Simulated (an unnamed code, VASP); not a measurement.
## CdTe: VASP beside the unnamed code

POSCAR

```
CdTe
1.0
   -0.0109331837      3.2690219309      3.2690219309
    3.2690219309     -0.0109331837      3.2690219309
    3.2690219309      3.2690219309     -0.0109331837
Cd Te
1 1
Direct
   -0.0003364828     -0.0003364828     -0.0003364828
    0.2503364828      0.2503364828      0.2503364828
```

File INCAR.step1:

```
  ALGO = Normal
  EDIFF = 1E-5
  ENCUT = 520
  GGA = PE
  ISIF = 2
  ISMEAR = 0
  LASPH = True
  LCHARG = False
  LREAL = False
  LWAVE = True
  NBANDS = 16
  NELM = 80
  PREC = Accurate
  SIGMA = 0.01
```

File INCAR.step2:

```
  ALGO = Normal
  EDIFF = 1E-7
  ENCUT = 520
  GGA = PE
  HFSCREEN = 0.2079
  ISIF = 2
  ISMEAR = 0
  ISTART = 1
  LASPH = True
  LCHARG = False
  LHFCALC = True
  LREAL = False
  LWAVE = False
  NBANDS = 16
  NELM = 80
  PREC = Accurate
  PRECFOCK = Normal
  SIGMA = 0.01
```

Contents of KPOINTS:

```
k-points
0
Gamma
  4 4 4
```

Input for the unnamed code:

```yaml
crystal:
  lattice:
    - [-0.0109331837, 3.2690219309, 3.2690219309]
    - [3.2690219309, -0.0109331837, 3.2690219309]
    - [3.2690219309, 3.2690219309, -0.0109331837]
  atoms:
    - { symbol: Cd, position: [-0.0003364828, -0.0003364828, -0.0003364828] }
    - { symbol: Te, position: [0.2503364828, 0.2503364828, 0.2503364828] }
kpoints:
  mp_grid: { grid: [4, 4, 4] }
  band_path:
    path:
      - [0.0, 0.0, 0.0]
      - [-0.5, -0.5, 0.0]
      - [-0.375, -0.375, 0.25]
      - [-0.375, 0.0, 0.375]
      - [0.0, 0.0, 0.5]
      - [-0.5, -0.25, 0.25]
    npoints: 1
hamiltonian:
  xc: hse06
scf:
  occupations: { method: fixed }
  n_extra_bands: 4
output:
  forces: true
  stress: true
  eigenvalues: true
```

Change from the starting cell: shear_111 strain -0.5%.

Alike in both runs: task single point; functional HSE06; k mesh 4 × 4 × 4; no spin polarisation.

```csv
,VASP,unnamed code
version,VASP 6.6.1,unnamed code
potentials or method,"VASP PAW PBE potentials, release 64 (Cd, Te)","plane waves, PAW"
plane-wave cutoff (eV),520,420
occupations,"gaussian, width 0.01 eV",fixed
valence electrons in the cell,18,36
```

The unnamed code gave:

- gap on the k mesh at the Fermi level (eV): 1.53
- pressure (GPa): 0.4
- traceless stress, the component that is largest in VASP (GPa): 0.07

Which values does VASP return?

gap on the k mesh at the Fermi level (eV): 1.44; pressure (GPa): 0.5; traceless stress, the component that is largest in VASP (GPa): 0.07.

VASP's potentials hold 18 valence electrons a cell and the unnamed code's 36, so a difference there can come from the potentials and not from the codes. The unnamed code's warnings: stress exchange threshold loose, stress scf threshold loose.

Spin-orbit coupling is off throughout.

How long it took:

- unnamed code: 12 s of wall time on 4 threads of an AMD EPYC 9R45 (Zen 5), started by `dft run input.yaml --threads 4 --pin off --max-ram 4608MiB --backend cpu --events-out ev --progress --plain --runs-dir out`.

Each time is that of a single run on a shared host, so it is rough. A run may also have computed things that aren't shown. The unnamed code was a development build.
